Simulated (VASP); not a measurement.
Wanted: the native input for a VASP 6.6.1 run.

```
Task                      : relaxation of the atoms
Functional                : PBE
Dispersion                : D3(BJ)
Potentials or basis       : VASP PAW PBE potentials, release 64 (Li_sv, F)
Cutoff                    : 520 eV
k mesh                    : 3 × 3 × 1
Occupations               : gaussian, width 0.05 eV
Spin                      : no spin polarisation
Dipole correction         : yes
Atoms held fixed (from 0) : [0, 1, 2, 3, 4, 5, 6, 7, 16, 17, 18, 19, 20, 21, 22, 23]
Further INCAR settings    : LREAL = Auto; ALGO = Normal; EDIFF = 1e-07; IBRION = 2; EDIFFG = -0.03; NSW = 90
```

The structure of LiF lies in POSCAR:

```
LiF
1.0
    5.6574267954      0.0000000000      0.0000000000
    0.0000000000      5.6574267954      0.0000000000
    0.0000000000      0.0000000000     22.0006072766
Li F
16 16
Selective dynamics
Direct
    0.2500000000      0.2500000000      0.3636263263  F F F
    0.2500000000      0.7500000000      0.3636263263  F F F
    0.7500000000      0.2500000000      0.3636263263  F F F
    0.7500000000      0.7500000000      0.3636263263  F F F
    0.5000000000      0.5000000000      0.4545421088  F F F
    0.5000000000      0.0000000000      0.4545421088  F F F
    0.0000000000      0.5000000000      0.4545421088  F F F
    0.0000000000      0.0000000000      0.4545421088  F F F
    0.7500000000      0.7500000000      0.5454578912  T T T
    0.7500000000      0.2500000000      0.5454578912  T T T
    0.2500000000      0.7500000000      0.5454578912  T T T
    0.2500000000      0.2500000000      0.5454578912  T T T
    0.0000000000      0.0000000000      0.6363736737  T T T
    0.0000000000      0.5000000000      0.6363736737  T T T
    0.5000000000      0.0000000000      0.6363736737  T T T
    0.5000000000      0.5000000000      0.6363736737  T T T
    0.5000000000      0.5000000000      0.3636263263  F F F
    0.5000000000      0.0000000000      0.3636263263  F F F
    0.0000000000      0.5000000000      0.3636263263  F F F
    0.0000000000      0.0000000000      0.3636263263  F F F
    0.7500000000      0.7500000000      0.4545421088  F F F
    0.7500000000      0.2500000000      0.4545421088  F F F
    0.2500000000      0.7500000000      0.4545421088  F F F
    0.2500000000      0.2500000000      0.4545421088  F F F
    0.0000000000      0.0000000000      0.5454578912  T T T
    0.0000000000      0.5000000000      0.5454578912  T T T
    0.5000000000      0.0000000000      0.5454578912  T T T
    0.5000000000      0.5000000000      0.5454578912  T T T
    0.2500000000      0.2500000000      0.6363736737  T T T
    0.2500000000      0.7500000000      0.6363736737  T T T
    0.7500000000      0.2500000000      0.6363736737  T T T
    0.7500000000      0.7500000000      0.6363736737  T T T
```

One way to write it, as run:

INCAR

```
PREC = Accurate
ENCUT = 520
EDIFF = 1E-7
ISMEAR = 0
SIGMA = 0.05
LREAL = Auto
LASPH = True
NELM = 100
ALGO = Normal
ISIF = 2
LWAVE = False
LCHARG = False
LDIPOL = True
IDIPOL = 3
DIPOL = 0.5 0.5 0.500
GGA = PE
IVDW = 12
IBRION = 2
NSW = 90
EDIFFG = -0.03
KPAR = 2
```

KPOINTS

```
regular mesh
0
Gamma
  3 3 1
```

Potentials or basis: VASP PAW PBE potentials, release 64 (Li_sv, F).

The run is started by

```console
$ cat potpaw_PBE.64/Li_sv/POTCAR potpaw_PBE.64/F/POTCAR > POTCAR
$ mpirun -np 2 vasp_std > vasp.out
```

Results of the run:

```json
{
  "Energy gained by relaxing": "1.6 meV/atom",
  "Ionic steps": "6",
  "Band gap on the k mesh": "6.24 eV",
  "Dispersion energy per atom": "-0.136 eV"
}
```

Wall time 29 min on 2 MPI ranks on Intel(R) Xeon(R) Platinum 8259CL CPU @ 2.50GHz (Skylake/Cascade Lake), on a shared host, peak memory 0.76 GiB a rank.
